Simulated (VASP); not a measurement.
# HfO2 in VASP: notebook

HfO2 is run at these levels: PBE+D3(BJ); tasks: single point.

Program: VASP 6.6.1. These are calculated values, not measurements. Logs are shortened: lines on timing, memory, paths and dates and some standing lists are left out, and cuts for length are marked.

## (1) The cell of the first run

The cell holds a slab with vacuum, 3 atoms: a = 3.416 Å, b = 3.416 Å, c = 32.000 Å, α = 90.00°, β = 90.00°, γ = 120.00°.

## (2) Single point, PBE+D3(BJ)

File INCAR:

```
PREC = Accurate
ENCUT = 520
EDIFF = 1E-6
ISMEAR = 0
SIGMA = 0.02
LREAL = F
LASPH = T
NELM = 120
ALGO = Normal
ISIF = 2
LWAVE = F
LCHARG = F
LDIPOL = T
IDIPOL = 3
DIPOL = 0.5 0.5 0.500
GGA = PE
IVDW = 12
NBANDS = 18
GGA_COMPAT = F
NELMDL = -8
```

File KPOINTS:

```
regular mesh
0
Gamma
  9 9 1
```

File POSCAR:

```
HfO2
1.0
    3.4160000000      0.0000000000      0.0000000000
   -1.7080000000      2.9583427793      0.0000000000
    0.0000000000      0.0000000000     32.0000000000
Hf O
1 2
Direct
    0.0000000000      0.0000000000      0.5000000000
    0.3333333333      0.6666666667      0.5272656250
    0.6666666667      0.3333333333      0.4727343750
```

Potentials or basis: VASP PAW PBE potentials, release 64 (Hf_pv, O).

On the command line:

```console
cat potpaw_PBE.64/Hf_pv/POTCAR potpaw_PBE.64/O/POTCAR > POTCAR
mpirun -np 1 vasp_std > vasp.out
```

OUTCAR:

```text
PREC = Accurate
   ENCUT = 520
   EDIFF = 1E-6
   ISMEAR = 0
   LREAL = F
   LASPH = T
   NELM = 120
   ISIF = 2
   GGA = PE
   IVDW = 12
   NELMDL = -8
 IVDW          = 12

 ion  position               nearest neighbor table
   1  0.000  0.000  0.500-   2 2.16   3 2.16   2 2.16   3 2.16   3 2.16   2 2.16
   2  0.333  0.667  0.527-   1 2.16   1 2.16   1 2.16
   3  0.667  0.333  0.473-   1 2.16   1 2.16   1 2.16

  LATTYP: Found a hexagonal cell.
 ALAT       =     3.4160000000
 C/A-ratio  =     9.3676814988

  Lattice vectors:

 A1 = (   3.4160000000,   0.0000000000,   0.0000000000)
 A2 = (  -1.7080000000,   2.9583427793,   0.0000000000)
 A3 = (   0.0000000000,   0.0000000000,  32.0000000000)

Analysis of symmetry for initial positions (statically):
=====================================================================
 Subroutine PRICEL returns:
 Original cell was already a primitive cell.

 Routine SETGRP: Setting up the symmetry group for a
 hexagonal supercell.

 Subroutine GETGRP returns: Found 12 space group operations
 (whereof 12 operations were pure point group operations)
 out of a pool of 24 trial point group operations.

The static configuration has the point symmetry D_3d.

Analysis of symmetry for dynamics (positions and initial velocities):
=====================================================================
 Subroutine PRICEL returns:
 Original cell was already a primitive cell.

 Routine SETGRP: Setting up the symmetry group for a
 hexagonal supercell.

 Subroutine GETGRP returns: Found 12 space group operations
 (whereof 12 operations were pure point group operations)
 out of a pool of 24 trial point group operations.

The dynamic configuration has the point symmetry D_3d.

 Subroutine INISYM returns: Found 12 space group operations
 (whereof 12 operations are pure point group operations),
 and found     1 'primitive' translations

----------------------------------------------------------------------------------------

                                     Primitive cell

  volume of cell :     323.3824

  direct lattice vectors                    reciprocal lattice vectors
     3.416000000  0.000000000  0.000000000     0.292740047  0.169013545  0.000000000
    -1.708000000  2.958342779  0.000000000     0.000000000  0.338027090  0.000000000
     0.000000000  0.000000000 32.000000000     0.000000000  0.000000000  0.031250000

  length of vectors
     3.416000000  3.416000000 32.000000000     0.338027090  0.338027090  0.031250000

  position of ions in fractional coordinates (direct lattice)
     0.000000000  0.000000000  0.500000000
     0.333333333  0.666666667  0.527265625
     0.666666667  0.333333333  0.472734375

  ion indices of the primitive-cell ions
   primitive index   ion index
                 1           1
                 2           2
                 3           3

----------------------------------------------------------------------------------------

 KPOINTS: regular mesh

Automatic generation of k-mesh.
 Grid dimensions read from file:
 generate k-points for:    9    9    1

 Generating k-lattice:

  Cartesian coordinates                     Fractional coordinates (reciprocal lattice)
     0.032526672  0.018779283  0.000000000     0.111111111 -0.000000000  0.000000000
     0.000000000  0.037558566  0.000000000     0.000000000  0.111111111  0.000000000
     0.000000000  0.000000000  0.031250000     0.000000000  0.000000000  1.000000000

  Length of vectors
     0.037558566  0.037558566  0.031250000

  Shift w.r.t. Gamma in fractional coordinates (k-lattice)
     0.000000000  0.000000000  0.000000000

 Subroutine IBZKPT returns following result:
 ===========================================

 Found     12 irreducible k-points:

 Following reciprocal coordinates:
            Coordinates               Weight
  0.000000  0.000000  0.000000      1.000000
  0.111111 -0.000000  0.000000      6.000000
  0.222222 -0.000000  0.000000      6.000000
  0.333333  0.000000  0.000000      6.000000
  0.444444 -0.000000  0.000000      6.000000
  0.111111  0.111111  0.000000      6.000000
  0.222222  0.111111  0.000000     12.000000
  0.333333  0.111111  0.000000     12.000000
  0.444444  0.111111  0.000000      6.000000
  0.222222  0.222222  0.000000      6.000000
  0.333333  0.222222  0.000000     12.000000
  0.333333  0.333333  0.000000      2.000000
   k-points           NKPTS =     12   k-points in BZ     NKDIM =     12   number of bands    NBANDS=     18
   number of dos      NEDOS =    301   number of ions     NIONS =      3
   total plane-waves  NPLWV = 188160
   dimension x,y,z NGX =    28 NGY =   28 NGZ =  240
   dimension x,y,z NGXF=    56 NGYF=   56 NGZF=  480
   ions per type =               1   2
   NGX,Y,Z   is equivalent  to a cutoff of  13.63, 13.63, 12.47 a.u.
   NGXF,Y,Z  is equivalent  to a cutoff of  27.25, 27.25, 24.94 a.u.
 SYSTEM =  unknown system
   PREC   = accura    normal or accurate (medium, high low for compatibility)
   ISTART =      0    job   : 0-new  1-cont  2-samecut
   ICHARG =      2    charge: 1-file 2-atom 10-const
   ISPIN  =      1    spin polarized calculation?
   LNONCOLLINEAR =      F non collinear calculations
   LSORBIT =      F    spin-orbit coupling
   LASPH  =      T    aspherical Exc in radial PAW
   ENCUT  =  520.0 eV  38.22 Ry    6.18 a.u.   6.35  6.35 59.50*2*pi/ulx,y,z
   NELM   =    120;   NELMIN=  2; NELMDL= -8     # of ELM steps
   EDIFF  = 0.1E-05   stopping-criterion for ELM
   LREAL  =      F    real-space projection
   EDIFFG = 0.1E-04   stopping-criterion for IOM
   NSW    =      0    number of steps for IOM
   IBRION =     -1    ionic relax: 0-MD 1-quasi-New 2-CG
   NFREE  =      0    steps in history (QN), initial steepest desc. (CG)
   ISIF   =      2    stress and relaxation
   ISYM   =      2    0-nonsym 1-usesym 2-fastsym
   POTIM  = 0.5000    time-step for ionic-motion
   TEBEG  =    0.0;   TEEND  =   0.0 temperature during run
   PSTRESS=    0.0 pullay stress
   NELECT =      22.0000    total number of electrons
   NUPDOWN=      -1.0000    fix difference up-down
   EMIN   =  10.00;   EMAX   =-10.00  energy-range for DOS
   EFERMI =   0.00;   METHOD = LEGACY
   ISMEAR =     0;   SIGMA  =   0.02  broadening in eV -4-tet -1-fermi 0-gaus
   EFERMI_NEDOS =   21; number of points for ismear=-14 and -15
   IALGO  =     38    algorithm
   IMIX   =      4    mixing-type and parameters
     AMIX     =   0.40;   BMIX     =  1.00
     AMIX_MAG =   1.60;   BMIX_MAG =  1.00
  volume/ion in A,a.u.               =     107.79       727.43
  Fermi-wavevector in a.u.,A,eV,Ry     =   0.668308  1.262920  6.076854  0.446636
  Thomas-Fermi vector in A             =   1.743181
   LORBIT       =      0    0 simple, 1 ext, 2 COOP (PROOUT), +10 PAW based schemes
   GGA     = PE    functional components
   LHFCALC =     F    Hartree Fock is set to
   AEXX    =    0.0000 exact exchange contribution
   IVDW    =    12    specifies the selected vdW correction
   LEPSILON=     F    determine dielectric tensor
   LRPA    =     F    only Hartree local field effects (RPA)
 non-spin polarized calculation
 Gauss-broadening in eV      SIGMA  =   0.02
  energy-cutoff  :      520.00
  volume of cell :      323.38
 maximum number of plane-waves:      8759
 NGX is ok and might be reduce to    28
   NGX = 13   NGY = 13   NGZ =119

 dipolmoment           0.000000      0.000000      0.000000 electrons x Angstroem

 number of electron      21.9999998 magnetization

 dipolmoment           0.000000      0.000000     -0.000000 electrons x Angstroem

 Free energy of the ion-electron system (eV)
  ---------------------------------------------------
  ext. energy  EPLUGINS =         0.00000000
  ---------------------------------------------------
  free energy    TOTEN  =       -29.52841658 eV

  energy without entropy =      -29.52841658  energy(sigma->0) =      -29.52841658

 E-fermi :  -6.0395     XC(G=0):  -1.6693

 val. band max:       -6.2021909679   @ k =   0.2222   0.1111   0.0000
 cond. band min:      -1.9201087553   @ k =   0.3333   0.3333   0.0000
 fundamental gap:      4.2820822126
 Fermi energy:        -6.0394528765

 k-point     1 :       0.0000    0.0000    0.0000
  band No.  band energies     occupation
      1     -35.8167      2.00000
      2     -35.3693      2.00000
      3     -35.3693      2.00000
      4     -23.1351      2.00000
      5     -21.3310      2.00000
      6      -9.8711      2.00000
[... 10 lines left out ...]
     17       1.1562      0.00000
     18       1.2974      0.00000

 k-point     2 :       0.1111   -0.0000    0.0000
  band No.  band energies     occupation
      1     -35.8066      2.00000
      2     -35.4296      2.00000
      3     -35.3799      2.00000
      4     -22.9799      2.00000
      5     -21.4293      2.00000
      6      -9.7543      2.00000
[... 10 lines left out ...]
     17       1.3551      0.00000
     18       1.4956      0.00000

 k-point     3 :       0.2222   -0.0000    0.0000
  band No.  band energies     occupation
      1     -35.7815      2.00000
      2     -35.5775      2.00000
      3     -35.4069      2.00000
      4     -22.5988      2.00000
      5     -21.6487      2.00000
      6      -9.5081      2.00000
[... 10 lines left out ...]
     17       1.9728      0.00000
     18       2.0902      0.00000

 k-point     4 :       0.3333    0.0000    0.0000
  band No.  band energies     occupation
      1     -35.7675      2.00000
      2     -35.7236      2.00000
      3     -35.4372      2.00000
      4     -22.2907      2.00000
      5     -21.7417      2.00000
      6      -9.7623      2.00000
[... 10 lines left out ...]
     17       2.9408      0.00000
     18       3.0591      0.00000

 k-point     5 :       0.4444   -0.0000    0.0000
  band No.  band energies     occupation
      1     -35.8479      2.00000
      2     -35.7254      2.00000
      3     -35.4570      2.00000
      4     -22.3044      2.00000
      5     -21.5680      2.00000
      6     -10.2098      2.00000
[... 10 lines left out ...]
     17       3.5860      0.00000
     18       3.7070      0.00000

 k-point     6 :       0.1111    0.1111    0.0000
  band No.  band energies     occupation
      1     -35.7888      2.00000
      2     -35.5284      2.00000
      3     -35.4043      2.00000
      4     -22.7075      2.00000
      5     -21.5916      2.00000
      6      -9.5451      2.00000
[... 10 lines left out ...]
     17       1.7654      0.00000
     18       1.8928      0.00000

 k-point     7 :       0.2222    0.1111    0.0000
  band No.  band energies     occupation
      1     -35.7626      2.00000
      2     -35.6688      2.00000
      3     -35.4459      2.00000
      4     -22.3172      2.00000
      5     -21.7893      2.00000
      6      -9.3942      2.00000
[... 10 lines left out ...]
     17       2.5904      0.00000
     18       2.6719      0.00000

 k-point     8 :       0.3333    0.1111    0.0000
  band No.  band energies     occupation
      1     -35.7960      2.00000
      2     -35.7299      2.00000
      3     -35.4834      2.00000
      4     -22.1969      2.00000
      5     -21.7150      2.00000
      6      -9.8801      2.00000
[... 10 lines left out ...]
     17       3.3943      0.00000
     18       3.6355      0.00000

 k-point     9 :       0.4444    0.1111    0.0000
  band No.  band energies     occupation
      1     -35.8402      2.00000
      2     -35.7216      2.00000
      3     -35.4985      2.00000
      4     -22.2396      2.00000
      5     -21.5882      2.00000
      6     -10.1209      2.00000
[... 10 lines left out ...]
     17       3.7489      0.00000
     18       4.4898      0.00000

 k-point    10 :       0.2222    0.2222    0.0000
  band No.  band energies     occupation
      1     -35.7434      2.00000
      2     -35.7395      2.00000
      3     -35.5196      2.00000
      4     -21.9896      2.00000
      5     -21.9379      2.00000
      6      -9.4120      2.00000
[... 10 lines left out ...]
     17       3.3150      0.00000
     18       3.4665      0.00000

 k-point    11 :       0.3333    0.2222    0.0000
  band No.  band energies     occupation
      1     -35.7780      2.00000
      2     -35.7214      2.00000
      3     -35.5838      2.00000
      4     -22.0416      2.00000
      5     -21.7577      2.00000
      6      -9.6648      2.00000
[... 10 lines left out ...]
     17       3.8913      0.00000
     18       4.5396      0.00000

 k-point    12 :       0.3333    0.3333    0.0000
  band No.  band energies     occupation
      1     -35.7182      2.00000
      2     -35.6975      2.00000
      3     -35.6975      2.00000
      4     -21.8765      2.00000
      5     -21.8765      2.00000
      6      -9.3225      2.00000
[... 10 lines left out ...]
     17       4.5385      0.00000
     18       5.5001      0.00000

------------------------ aborting loop because EDIFF is reached ----------------------------------------

 vacuum level on the upper side and lower side of the slab       (xc-potential included)        -0.006        -0.006

 Edisp (eV)   -0.28854

 E8    (eV) :    -0.1299

  FORCE on cell =-STRESS in cart. coord.  units (eV):
  Direction    XX          YY          ZZ          XY          YZ          ZX
  --------------------------------------------------------------------------------------
  -------------------------------------------------------------------------------------
  Total      -5.81235    -5.81235     0.20073    -0.00000     0.00000    -0.00000
  in kB     -28.79694   -28.79694     0.99449    -0.00000     0.00000    -0.00000
  external pressure =      -18.87 kB  Pullay stress =        0.00 kB

 VOLUME and BASIS-vectors are now :
 -----------------------------------------------------------------------------
  energy-cutoff  :      520.00
  volume of cell :      323.38
      direct lattice vectors                 reciprocal lattice vectors
     3.416000000  0.000000000  0.000000000     0.292740047  0.169013545  0.000000000
    -1.708000000  2.958342779  0.000000000     0.000000000  0.338027090  0.000000000
     0.000000000  0.000000000 32.000000000     0.000000000  0.000000000  0.031250000

 POSITION                                       TOTAL-FORCE (eV/Angst)
 -----------------------------------------------------------------------------------
      0.00000      0.00000     16.00000         0.000000      0.000000      0.000000
     -0.00000      1.97223     16.87250         0.000000     -0.000000      0.142092
      1.70800      0.98611     15.12750        -0.000000      0.000000     -0.142092
 -----------------------------------------------------------------------------------
    total drift:                                0.000000      0.000000      0.000000

  FREE ENERGIE OF THE ION-ELECTRON SYSTEM (eV)
  ---------------------------------------------------
  free  energy   TOTEN  =       -29.8169544961 eV

  energy  without entropy=      -29.8169544961  energy(sigma->0) =      -29.81695450

 vacuum level on the upper side and lower side of the slab         1.107         1.107
```

Wall time 4.2 min (1 thread of Intel Xeon (Emerald Rapids), shared host); peak memory 0.48 GiB.

Results:

```yaml
Free_energy: -29.8170 eV
Largest_force: 0.142 eV/Å
Band_gap_on_the_k_mesh: 4.28 eV (least direct gap 4.70 eV)
Dispersion_energy_per_atom: -0.096 eV
```

Forces on the atoms (eV/Å):
```
Hf   0.000  0.000  0.000
O    0.000  0.000  0.142
O    0.000  0.000 -0.142
```

Levels at points of the mesh, in eV from the valence-band top:
```csv
k point,band 8,band 9,band 10,band 11,band 12,band 13,band 14,band 15
"(0.00, 0.00, 0.00)",-2.68,-0.62,-0.24,-0.24,4.57,4.71,4.71,6.69
```

Caveat: spin-orbit coupling is left out, which moves the levels of the heavy elements.

## (3) Single point, PBE+D3(BJ)

This run uses another cell than the first one.

File INCAR:

```
PREC = Accurate ; ENCUT = 520
EDIFF = 1E-6 ; ISMEAR = 0
SIGMA = 0.02 ; LREAL = False
LASPH = True ; NELM = 120
ALGO = Normal ; ISIF = 2
LWAVE = False ; LCHARG = False
LDIPOL = True ; IDIPOL = 3
DIPOL = 0.5 0.5 0.500 ; GGA = PE
IVDW = 12 ; NBANDS = 18
GGA_COMPAT = False ; NELMDL = -8
```

File KPOINTS:

```
Automatic mesh
0
Gamma
  9 9 1
```

File POSCAR:

```
HfO2
1.0
    3.5020000000      0.0000000000      0.0000000000
   -1.7510000000      3.0328209641      0.0000000000
    0.0000000000      0.0000000000     32.0000000000
Hf O
1 2
Direct
    0.0000000000      0.0000000000      0.5000000000
    0.3333333333      0.6666666667      0.5314843750
    0.6666666667      0.3333333333      0.4685156250
```

Potentials or basis: VASP PAW PBE potentials, release 64 (Hf_pv, O).

On the command line:

```console
cat potpaw_PBE.64/Hf_pv/POTCAR potpaw_PBE.64/O/POTCAR > POTCAR
mpirun -np 1 vasp_std > vasp.out
```

Wall time 2.4 min (1 thread of Intel Xeon (Emerald Rapids), shared host); peak memory 0.48 GiB.

Results (log left out):

```
Free energy                : -29.1312 eV
Largest force              : 1.973 eV/Å
Band gap on the k mesh     : 4.02 eV (least direct gap 4.15 eV)
Dispersion energy per atom : -0.090 eV
```

Forces in eV/Å, atoms in the order of the input:
```
Hf   0.000  0.000  0.000
O    0.000  0.000 -1.973
O    0.000  0.000  1.973
```

Levels at points of the mesh, in eV from the valence-band top:
```csv
k point,band 9,band 10,band 11,band 12,band 13,band 14
"(0.00, 0.00, 0.00)",-0.36,-0.32,-0.32,4.14,4.18,4.18
```

Caveat: spin-orbit coupling is left out, which moves the levels of the heavy elements.

(Part 1 of 2 ends here.)
